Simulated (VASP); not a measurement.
# GaSb (P1) in VASP: a series of runs, part 2 of 2

VASP 6.6.1.

### Step 4. Single point, PBE

This run uses another cell than the first one, of 30.27 Å³/atom.

INCAR reads:

```
SYSTEM = GaSb
ALGO     = Normal         ! electronic algorithm
EDIFF    = 1E-6           ! SCF threshold, eV
ENCUT    = 520            ! plane-wave cutoff, eV
GGA      = PE             ! functional
ISIF     = 2              ! what is computed and relaxed
ISMEAR   = -1             ! smearing method
LASPH    = .TRUE.         ! aspherical terms in the spheres
LCHARG   = .TRUE.         ! write CHGCAR
LELF     = .TRUE.         ! ELF
LREAL    = Auto         
LVHAR    = .TRUE.       
LWAVE    = .FALSE.        ! write WAVECAR
NBANDS   = 86             ! bands
NELM     = 80             ! most SCF steps
PREC     = Accurate       ! precision mode
SIGMA    = 0.02           ! smearing width, eV
```

KPOINTS reads:

```
k-points
0
G
  2 2 2
  0 0 0
```

POSCAR reads:

```
GaSb
1.0
    0.0000000000      6.2333800000      6.2333800000
    6.2333800000      0.0000000000      6.2333800000
    6.2333800000      6.2333800000      0.0000000000
Ga Sb
8 8
Direct
    0.0027209155     -0.0017878743     -0.0031316076
   -0.0036995178     -0.0013572893      0.5090685150
   -0.0011792960      0.5001832072      0.0043058501
    0.0002699980      0.5013304178      0.4988653026
    0.4944110579      0.0001645977     -0.0030280522
    0.4981465112      0.0010418906      0.4978457113
    0.5103582647      0.5033097613     -0.0029813681
    0.4917188588      0.5048736801      0.5007752616
    0.1284368192      0.1234751451      0.1237100097
    0.1254456651      0.1241585624      0.6291199157
    0.1251877793      0.6155787069      0.1304956540
    0.1164635398      0.6318970607      0.6242538559
    0.6327401827      0.1189475052      0.1209339074
    0.6295128004      0.1282892267      0.6206439364
    0.6310522542      0.6227360597      0.1239317192
    0.6218955847      0.6281947354      0.6214094921
```

Potentials or basis: VASP PAW PBE potentials, release 64 (Ga_d, Sb).

The run is started by

```
$ cat potpaw_PBE.64/Ga_d/POTCAR potpaw_PBE.64/Sb/POTCAR > POTCAR
$ mpirun -np 1 vasp_std > vasp.out
```

OUTCAR:

```text
SYSTEM = GaSb
   EDIFF = 1E-6
   ENCUT = 520
   GGA = PE
   ISIF = 2
   ISMEAR = -1
   LASPH = .TRUE.
   LREAL = Auto
   NELM = 80
   PREC = Accurate

 ion  position               nearest neighbor table
   1  0.003  0.998  0.997-  10 2.65  13 2.66   9 2.72  11 2.75
   2  0.996  0.999  0.509-  12 2.64  14 2.64  10 2.70   9 2.77
   3  0.999  0.500  0.004-  15 2.65  11 2.65   9 2.71  12 2.74
   4  0.000  0.501  0.499-  11 2.65  12 2.68  10 2.72  16 2.72
   5  0.494  0.000  0.997-   9 2.63  14 2.71  15 2.72  13 2.74
   6  0.498  0.001  0.498-  10 2.68  16 2.68  13 2.71  14 2.75
[... 8 lines left out ...]
  15  0.631  0.623  0.124-   7 2.64   3 2.65   8 2.71   5 2.72
  16  0.622  0.628  0.621-   6 2.68   8 2.69   7 2.71   4 2.72

  LATTYP: Found a face centered cubic cell.
 ALAT       =    12.4667600000

  Lattice vectors:

 A1 = (   0.0000000000,   6.2333800000,   6.2333800000)
 A2 = (   6.2333800000,   0.0000000000,   6.2333800000)
 A3 = (   6.2333800000,   6.2333800000,   0.0000000000)

Analysis of symmetry for initial positions (statically):
=====================================================================
[... 191 lines left out ...]
  band No.  band energies     occupation
      1     -10.6707      2.00000
      2     -10.6623      2.00000
      3     -10.6593      2.00000
      4     -10.6531      2.00000
      5     -10.6470      2.00000
      6     -10.6362      2.00000
[... 685 lines left out ...]
     83       8.5594      0.00000
     84       8.5872      0.00000
 [bands above 84 left out]

------------------------ aborting loop because EDIFF is reached ----------------------------------------

  FORCE on cell =-STRESS in cart. coord.  units (eV):
  Direction    XX          YY          ZZ          XY          YZ          ZX
  --------------------------------------------------------------------------------------
  -------------------------------------------------------------------------------------
  Total        1.2814611      1.1681113      1.1245086     -0.1597536      0.9762206     -0.4752277
  in kB        4.2385294      3.8636165      3.7193971     -0.5283970      3.2289235     -1.5718515
  external PRESSURE =       3.9405143 kB  Pullay stress =       0.0000000 kB

 VOLUME and BASIS-vectors are now :
 -----------------------------------------------------------------------------
  energy-cutoff  :      520.00
  volume of cell :      484.40
      direct lattice vectors                 reciprocal lattice vectors
     0.000000000  6.233380000  6.233380000    -0.080213303  0.080213303  0.080213303
     6.233380000  0.000000000  6.233380000     0.080213303 -0.080213303  0.080213303
     6.233380000  6.233380000  0.000000000     0.080213303  0.080213303 -0.080213303

 POSITION                                       TOTAL-FORCE (eV/Angst)
 -----------------------------------------------------------------------------------
     12.43609      6.23082      6.23920         0.075838      0.398756     -0.196327
      9.39814      9.38354     12.43524        -0.145229     -0.209554      0.505099
      3.14467      6.25287      9.34386        -0.377189     -0.016924      0.068740
      6.23460      3.11130      3.12667         0.143850     -0.066482     -0.287792
      6.21553      9.29636      3.08288        -0.088601      0.318916      0.383551
      3.10976      6.20840      3.11163         0.021156      0.097941      0.287288
[... 8 lines left out ...]
      4.65426      4.70610      7.81534         0.366880     -0.095304     -0.062537
      7.78926      7.74999      7.79229        -0.041424      0.216733      0.008240
 -----------------------------------------------------------------------------------
    total drift:                                0.002781     -0.007449     -0.000614

  FREE ENERGIE OF THE ION-ELECTRON SYSTEM (eV)
  ---------------------------------------------------
  free  energy   TOTEN  =       -57.3831876725 eV

  energy  without entropy=      -57.3766302394  energy(sigma->0) =      -57.37990896
```

OSZICAR:

```text
N       E                     dE             d eps       ncg     rms          rms(c)
DAV:   1     0.136124929474E+04    0.13612E+04   -0.60143E+04  1452   0.208E+03
DAV:   2     0.206632462030E+03   -0.11546E+04   -0.11210E+04  1456   0.584E+02
DAV:   3    -0.367254565690E+02   -0.24336E+03   -0.22904E+03  1664   0.187E+02
DAV:   4    -0.567268152652E+02   -0.20001E+02   -0.19247E+02  1618   0.510E+01
DAV:   5    -0.578043644591E+02   -0.10775E+01   -0.10710E+01  1888   0.126E+01    0.885E+00
DAV:   6    -0.574533625436E+02    0.35100E+00   -0.95564E-01  1880   0.622E+00    0.510E+00
DAV:   7    -0.573638804019E+02    0.89482E-01   -0.46249E-01  1520   0.258E+00    0.894E-01
DAV:   8    -0.573767774039E+02   -0.12897E-01   -0.69651E-02  1514   0.248E+00    0.204E-01
DAV:   9    -0.573812138071E+02   -0.44364E-02   -0.15249E-02  1672   0.138E+00    0.112E-01
DAV:  10    -0.573825482153E+02   -0.13344E-02   -0.29901E-03  1694   0.523E-01    0.521E-02
DAV:  11    -0.573831349453E+02   -0.58673E-03   -0.13010E-03  1516   0.279E-01    0.165E-02
DAV:  12    -0.573831703980E+02   -0.35453E-04   -0.24145E-04  1608   0.175E-01    0.791E-03
DAV:  13    -0.573831832688E+02   -0.12871E-04   -0.89316E-05  1810   0.635E-02    0.397E-03
DAV:  14    -0.573831863114E+02   -0.30426E-05   -0.10202E-05  1446   0.317E-02    0.174E-03
DAV:  15    -0.573831875831E+02   -0.12718E-05   -0.21113E-06  1172   0.134E-02    0.654E-04
DAV:  16    -0.573831876725E+02   -0.89407E-07   -0.72508E-07   816   0.884E-03
   1 F= -.57383188E+02 E0= -.57379909E+02  d E =-.655743E-02
```

Wall time 23 min (1 thread of Oxide Virtual Turin-like, shared host); peak memory 0.74 GiB.

What came out:

| Property | Result |
| --- | --- |
| Free energy | -57.3832 eV |
| Pressure | 0.4 GPa |
| Largest force | 0.701 eV/Å |
| Band gap on the k mesh | 0.03 eV |

Forces in eV/Å, atoms in the order of the input:
```
Ga   0.076  0.399 -0.196
Ga  -0.145 -0.210  0.505
Ga  -0.377 -0.017  0.069
Ga   0.144 -0.066 -0.288
Ga  -0.089  0.319  0.384
Ga   0.021  0.098  0.287
Ga  -0.222 -0.226 -0.559
Ga  -0.051  0.033  0.026
Sb   0.260 -0.088 -0.383
Sb  -0.140 -0.207  0.147
Sb  -0.042  0.067  0.696
Sb  -0.120  0.407 -0.168
Sb   0.245 -0.325 -0.072
Sb   0.114 -0.306 -0.394
Sb   0.367 -0.095 -0.063
Sb  -0.041  0.217  0.008
```

Levels at points of the mesh, in eV from the valence-band top:
```tsv
k point	band 68	band 69	band 70	band 71	band 72	band 73	band 74	band 75	band 76	band 77
(0.00, 0.00, 0.00)	-1.03	-1.01	-0.37	-0.06	0.00	0.03	0.24	0.25	0.27	0.30
(0.50, 0.00, 0.00)	-1.77	-0.71	-0.67	-0.62	-0.60	0.61	0.73	1.49	1.55	1.57
(0.00, 0.50, 0.00)	-1.79	-0.76	-0.75	-0.61	-0.55	0.59	0.64	1.46	1.48	1.52
(0.00, 0.00, 0.50)	-1.81	-0.73	-0.71	-0.66	-0.55	0.59	0.67	1.50	1.52	1.55
(0.50, 0.50, 0.50)	-1.79	-0.80	-0.69	-0.60	-0.55	0.59	0.70	1.43	1.56	1.56
(0.50, 0.50, 0.00)	-1.54	-1.19	-1.16	-1.12	-1.07	1.24	1.26	1.83	1.86	1.86
(0.00, 0.50, 0.50)	-1.51	-1.22	-1.16	-1.14	-1.07	1.24	1.28	1.81	1.86	1.87
(0.50, 0.00, 0.50)	-1.52	-1.20	-1.15	-1.13	-1.09	1.23	1.28	1.82	1.85	1.88
```

Caveat: the k points lie up to 0.44 Å⁻¹ apart; the atoms stand as in a frame of molecular dynamics; semilocal functionals underestimate gaps, and a narrow one can read as zero; spin-orbit coupling is left out, which moves the levels of the heavy elements.

### Step 5. The runs side by side

```csv
cell,gap on the mesh (eV),pressure (GPa),largest force (eV/Å)
"a = 8.955 Å, angles 60.0°, 16 atoms, atomic positions A",0.05,-1.6,0.58
"a = 8.812 Å, angles 60.0°, 16 atoms, atomic positions B",0.02,0.5,0.85
"a = 8.815 Å, angles 60.0°, 16 atoms, atomic positions C",0.03,0.4,0.70
```

Alike in all rows: task single point; level PBE; potentials or basis VASP PAW PBE potentials, release 64 (Ga_d, Sb); no spin polarisation; k mesh 2 × 2 × 2; cutoff (eV) 520; smearing fermi-dirac 0.02 eV.

Caveats: all runs use coarse meshes; the atoms stand as in a frame of molecular dynamics; semilocal functionals underestimate gaps, and a narrow one can read as zero; spin-orbit coupling is left out, which moves the levels of the heavy elements.

Absolute energies hang on the potentials; compare differences alone.
